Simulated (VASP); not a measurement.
# MgO (P6_3/mmc) in VASP: single point with PBE

Aim: the single point of MgO with PBE.

Program: VASP 6.6.1. These are calculated values, not measurements. Logs are shortened: lines on timing, memory, paths and dates and some standing lists are left out, and cuts for length are marked.

## (1) The cell of the first run

The structure is hexagonal, space group P6_3/mmc (No. 194). Conventional cell: a = 3.000 Å, b = 3.000 Å, c = 29.800 Å, α = 90.00°, β = 90.00°, γ = 120.00°. Within 2.8 Å of Mg (site symmetry 3m) lie 6 O at 2.12 Å. Within 2.8 Å of Mg (site symmetry 3m) lie 6 O at 2.12 Å. Within 3.1 Å of Mg (site symmetry -6m2) lie 6 O at 2.17 Å and 12 Mg at 3.00 to 3.07 Å. Within 2.8 Å of Mg (site symmetry -3m) lie 6 O at 2.12 Å. Within 2.8 Å of O (site symmetry 3m) lie 6 Mg at 2.12 Å. O (site symmetry 3m) has 6 Mg at 2.12 to 2.17 Å and 1 O at 2.62 Å within 2.8 Å. Within 2.8 Å of O (site symmetry 3m) lie 6 Mg at 2.12 Å.

## (2) Single point, PBE

INCAR

```
SYSTEM = MgO
  ALGO = Normal
  EDIFF = 1E-6
  ENCUT = 600
  GGA = PE
  GGA_COMPAT = .False.
  ISIF = 2
  ISMEAR = -1
  LASPH = .True.
  LCHARG = .False.
  LREAL = .False.
  LWAVE = .False.
  NBANDS = 66
  NELM = 120
  PREC = Accurate
  SIGMA = 0.02
```

KPOINTS

```
k-points
0
Gamma
  12 12 2
  0 0 0
```

POSCAR

```
MgO
1.0
    2.9997077760      0.0000000000      0.0000000000
   -1.4998538880      2.5978231379      0.0000000000
    0.0000000000      0.0000000000     29.7995880459
Mg O
12 12
Direct
    0.3333333333      0.6666666667      0.8350391155
    0.6666666667      0.3333333333      0.1649608845
    0.6666666667      0.3333333333      0.3350391155
    0.3333333333      0.6666666667      0.6649608845
    0.3333333333      0.6666666667      0.4175158451
    0.6666666667      0.3333333333      0.5824841549
    0.6666666667      0.3333333333      0.9175158451
    0.3333333333      0.6666666667      0.0824841549
    0.0000000000      0.0000000000      0.2500000000
    0.0000000000      0.0000000000      0.7500000000
    0.0000000000      0.0000000000      0.0000000000
    0.0000000000      0.0000000000      0.5000000000
    0.3333333333      0.6666666667      0.9587586989
    0.6666666667      0.3333333333      0.0412413011
    0.6666666667      0.3333333333      0.4587586989
    0.3333333333      0.6666666667      0.5412413011
    0.3333333333      0.6666666667      0.2060760239
    0.6666666667      0.3333333333      0.7939239761
    0.6666666667      0.3333333333      0.7060760239
    0.3333333333      0.6666666667      0.2939239761
    0.0000000000      0.0000000000      0.1237205053
    0.0000000000      0.0000000000      0.8762794947
    0.0000000000      0.0000000000      0.6237205053
    0.0000000000      0.0000000000      0.3762794947
```

Potentials or basis: VASP PAW PBE potentials, release 64 (Mg, O).

Launch:

```
$ cat potpaw_PBE.64/Mg/POTCAR potpaw_PBE.64/O/POTCAR > POTCAR
$ mpirun -np 1 vasp_std > vasp.out
```

OUTCAR:

```text
SYSTEM = MgO
   EDIFF = 1E-6
   ENCUT = 600
   GGA = PE
   ISIF = 2
   ISMEAR = -1
   LASPH = .True.
   LREAL = .False.
   NELM = 120
   PREC = Accurate

 ion  position               nearest neighbor table
   1  0.333  0.667  0.835-  18 2.12  18 2.12  18 2.12  22 2.12  22 2.12  22 2.12   7 3.01   7 3.01
                             7 3.01  10 3.07  10 3.07  10 3.07
   2  0.667  0.333  0.165-  17 2.12  17 2.12  17 2.12  21 2.12  21 2.12  21 2.12   8 3.01   8 3.01
                             8 3.01   9 3.07   9 3.07   9 3.07
   3  0.667  0.333  0.335-  20 2.12  20 2.12  20 2.12  24 2.12  24 2.12  24 2.12   5 3.01   5 3.01
                             5 3.01   9 3.07   9 3.07   9 3.07
   4  0.333  0.667  0.665-  19 2.12  19 2.12  19 2.12  23 2.12  23 2.12  23 2.12   6 3.01   6 3.01
                             6 3.01  10 3.07  10 3.07  10 3.07
   5  0.333  0.667  0.418-  24 2.12  24 2.12  24 2.12  15 2.12  15 2.12  15 2.12   3 3.01   3 3.01
                             3 3.01  12 3.01  12 3.01  12 3.01
   6  0.667  0.333  0.582-  23 2.12  23 2.12  23 2.12  16 2.12  16 2.12  16 2.12   4 3.01   4 3.01
                             4 3.01  12 3.01  12 3.01  12 3.01
   7  0.667  0.333  0.918-  22 2.12  22 2.12  22 2.12  13 2.12  13 2.12  13 2.12   1 3.01   1 3.01
                             1 3.01  11 3.01  11 3.01  11 3.01
   8  0.333  0.667  0.082-  21 2.12  21 2.12  21 2.12  14 2.12  14 2.12  14 2.12   2 3.01   2 3.01
                             2 3.01  11 3.01  11 3.01  11 3.01
   9  0.000  0.000  0.250-  17 2.17  20 2.17  17 2.17  20 2.17  17 2.17  20 2.17   2 3.07   3 3.07
[... 5 lines left out ...]
  12  0.000  0.000  0.500-  15 2.12  16 2.12  16 2.12  15 2.12  15 2.12  16 2.12   5 3.01   6 3.01
                             5 3.01   6 3.01   5 3.01   6 3.01
  13  0.333  0.667  0.959-  11 2.12  11 2.12  11 2.12   7 2.12   7 2.12   7 2.12
  14  0.667  0.333  0.041-  11 2.12  11 2.12  11 2.12   8 2.12   8 2.12   8 2.12
  15  0.667  0.333  0.459-  12 2.12  12 2.12  12 2.12   5 2.12   5 2.12   5 2.12
  16  0.333  0.667  0.541-  12 2.12  12 2.12  12 2.12   6 2.12   6 2.12   6 2.12
  17  0.333  0.667  0.206-   2 2.12   2 2.12   2 2.12   9 2.17   9 2.17   9 2.17
  18  0.667  0.333  0.794-   1 2.12   1 2.12   1 2.12  10 2.17  10 2.17  10 2.17
  19  0.667  0.333  0.706-   4 2.12   4 2.12   4 2.12  10 2.17  10 2.17  10 2.17
  20  0.333  0.667  0.294-   3 2.12   3 2.12   3 2.12   9 2.17   9 2.17   9 2.17
  21  0.000  0.000  0.124-   8 2.12   8 2.12   8 2.12   2 2.12   2 2.12   2 2.12
  22  0.000  0.000  0.876-   7 2.12   7 2.12   7 2.12   1 2.12   1 2.12   1 2.12
  23  0.000  0.000  0.624-   6 2.12   6 2.12   6 2.12   4 2.12   4 2.12   4 2.12
  24  0.000  0.000  0.376-   5 2.12   5 2.12   5 2.12   3 2.12   3 2.12   3 2.12

  LATTYP: Found a hexagonal cell.
 ALAT       =     2.9997077760
 C/A-ratio  =     9.9341636823

  Lattice vectors:

 A1 = (   2.9997077760,   0.0000000000,   0.0000000000)
 A2 = (  -1.4998538880,   2.5978231379,   0.0000000000)
 A3 = (   0.0000000000,   0.0000000000,  29.7995880459)

Analysis of symmetry for initial positions (statically):
[... 187 lines left out ...]
   EFERMI_NEDOS =   21; number of points for ismear=-14 and -15
   IALGO  =     38    algorithm
   IMIX   =      4    mixing-type and parameters
     AMIX     =   0.40;   BMIX     =  1.00
     AMIX_MAG =   1.60;   BMIX_MAG =  1.00
  volume/ion in A,a.u.               =       9.68        65.30
  Fermi-wavevector in a.u.,A,eV,Ry     =   1.219548  2.304612 20.235916  1.487298
  Thomas-Fermi vector in A             =   2.354797
   LORBIT       =      0    0 simple, 1 ext, 2 COOP (PROOUT), +10 PAW based schemes
   GGA     = PE    functional components
   LHFCALC =     F    Hartree Fock is set to
   AEXX    =    0.0000 exact exchange contribution
   IVDW    =     0    specifies the selected vdW correction
   LEPSILON=     F    determine dielectric tensor
   LRPA    =     F    only Hartree local field effects (RPA)
 non-spin polarized calculation
  energy-cutoff  :      600.00
  volume of cell :      232.22
 maximum number of plane-waves:      7848
 NGX is ok and might be reduce to    24

 number of electron      96.0000035 magnetization

 Free energy of the ion-electron system (eV)
  ---------------------------------------------------
  ext. energy  EPLUGINS =         0.00000000
  ---------------------------------------------------
  free energy    TOTEN  =      -142.01527234 eV

  energy without entropy =     -142.01527234  energy(sigma->0) =     -142.01527234

 E-fermi :   3.4937     XC(G=0): -10.9107

 val. band max:        3.0103034964   @ k =   0.0000   0.0000   0.0000
 cond. band min:       7.0408785857   @ k =   0.0000   0.0000   0.0000
 fundamental gap:      4.0305750893
 Fermi energy:         3.4936560109

 k-point     1 :       0.0000    0.0000    0.0000
  band No.  band energies     occupation
      1     -14.1480      2.00000
      2     -14.0891      2.00000
      3     -14.0662      2.00000
      4     -13.8839      2.00000
      5     -13.8766      2.00000
      6     -13.5986      2.00000
[... 1501 lines left out ...]
     59      12.7813      0.00000
     60      12.7813      0.00000

 [... further k-points ...]

 [bands above 60 left out]

------------------------ aborting loop because EDIFF is reached ----------------------------------------

  FORCE on cell =-STRESS in cart. coord.  units (eV):
  Direction    XX          YY          ZZ          XY          YZ          ZX
  --------------------------------------------------------------------------------------
  -------------------------------------------------------------------------------------
  Total       -1.3251191     -1.3251191     -1.3688617      0.0000000     -0.0000000     -0.0000000
  in kB       -9.1425365     -9.1425365     -9.4443345      0.0000000     -0.0000000     -0.0000000
  external PRESSURE =      -9.2431358 kB  Pullay stress =       0.0000000 kB

 VOLUME and BASIS-vectors are now :
 -----------------------------------------------------------------------------
  energy-cutoff  :      600.00
  volume of cell :      232.22
      direct lattice vectors                 reciprocal lattice vectors
     2.999707776  0.000000000  0.000000000     0.333365806  0.192468838  0.000000000
    -1.499853888  2.597823138  0.000000000     0.000000000  0.384937675  0.000000000
     0.000000000  0.000000000 29.799588046     0.000000000  0.000000000  0.033557511

 POSITION                                       TOTAL-FORCE (eV/Angst)
 -----------------------------------------------------------------------------------
     -0.00000      1.73188     24.88382        -0.000000      0.000000      0.000437
      1.49985      0.86594      4.91577        -0.000000     -0.000000     -0.000437
      1.49985      0.86594      9.98403         0.000000     -0.000000      0.000437
     -0.00000      1.73188     19.81556         0.000000      0.000000     -0.000437
     -0.00000      1.73188     12.44180         0.000000      0.000000     -0.001518
      1.49985      0.86594     17.35779         0.000000     -0.000000      0.001518
[... 16 lines left out ...]
      0.00000      0.00000     18.58661        -0.000000     -0.000000      0.000172
      0.00000      0.00000     11.21297         0.000000      0.000000     -0.000172
 -----------------------------------------------------------------------------------
    total drift:                               -0.000000      0.000000      0.000000

  FREE ENERGIE OF THE ION-ELECTRON SYSTEM (eV)
  ---------------------------------------------------
  free  energy   TOTEN  =      -142.0152723437 eV

  energy  without entropy=     -142.0152723437  energy(sigma->0) =     -142.01527234
```

Run time: 23 min. Hardware: 1 thread of Oxide Virtual Turin-like, shared host; peak memory 0.63 GiB.

What came out:

* Free energy: -142.0153 eV
* Pressure: -0.9 GPa
* Band gap on the k mesh: 4.03 eV
